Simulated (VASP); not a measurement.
Set up this calculation in VASP 6.6.1, as the native input.

```
Task                   : single point
Functional             : r2SCAN
Potentials or basis    : VASP PAW PBE potentials, release 64 (La, S, I)
Cutoff                 : 440 eV
k mesh                 : 6 × 6 × 1
Occupations            : gaussian, width 0.02 eV
Spin                   : no spin polarisation
Dipole correction      : yes
Further INCAR settings : ALGO = Normal; EDIFF = 1e-06; NBANDS = 19
```

System: LaSI, a slab with vacuum.

```
CELL_PARAMETERS angstrom
4.23914 0.00000 0.00000
-2.11957 3.67120 0.00000
0.00000 0.00000 32.00000
ATOMIC_POSITIONS crystal
La 0.00000 0.00000 0.51029
S 0.33333 0.66667 0.55130
I 0.33333 0.66667 0.43841
```

One way to write it, as run:

POSCAR

```
LaSI
1.0
    4.2391350038      0.0000000000      0.0000000000
   -2.1195675019      3.6711986033      0.0000000000
    0.0000000000      0.0000000000     32.0000000000
La S I
1 1 1
Direct
    0.0000000000      0.0000000000      0.5102930041
    0.3333333333      0.6666666667      0.5512968178
    0.3333333333      0.6666666667      0.4384101781
```

INCAR.step1

```
ALGO = Normal
DIPOL = 0.5 0.5 0.500
EDIFF = 1E-5
ENCUT = 440
GGA = PE
GGA_COMPAT = False
IDIPOL = 3
ISMEAR = 0
LASPH = True
LCHARG = False
LDIPOL = True
LMAXMIX = 6
LREAL = False
LWAVE = True
NBANDS = 19
NELM = 200
NELMDL = -8
PREC = Accurate
SIGMA = 0.02
```

INCAR.step2

```
ALGO = Normal
DIPOL = 0.5 0.5 0.500
EDIFF = 1E-6
ENCUT = 440
GGA_COMPAT = False
IDIPOL = 3
ISIF = 2
ISMEAR = 0
ISTART = 1
LASPH = True
LCHARG = False
LDIPOL = True
LMAXMIX = 6
LMIXTAU = True
LREAL = False
LWAVE = False
METAGGA = R2SCAN
NBANDS = 19
NELM = 200
PREC = Accurate
SIGMA = 0.02
```

KPOINTS

```
k-points
0
Gamma
  6 6 1
```

Potentials or basis: VASP PAW PBE potentials, release 64 (La, S, I).

Run with:

```sh
$ cat potpaw_PBE.64/La/POTCAR potpaw_PBE.64/S/POTCAR potpaw_PBE.64/I/POTCAR > POTCAR
$ cp INCAR.step1 INCAR
$ mpirun -np 1 vasp_std > vasp.out
$ cp INCAR.step2 INCAR
$ mpirun -np 1 vasp_std > vasp.out
```

Results of the run:

| Item | Value |
| --- | --- |
| Largest force | 0.068 eV/Å |
| Band gap on the k mesh | 2.91 eV |

Caveat: the PAW data sets were made with another functional, which shifts forces and pressure a little; spin-orbit coupling is left out, which moves the levels of the heavy elements.

Wall time 13 min on 1 thread of Intel Xeon 8481C (shared host), peak memory 0.56 GiB.
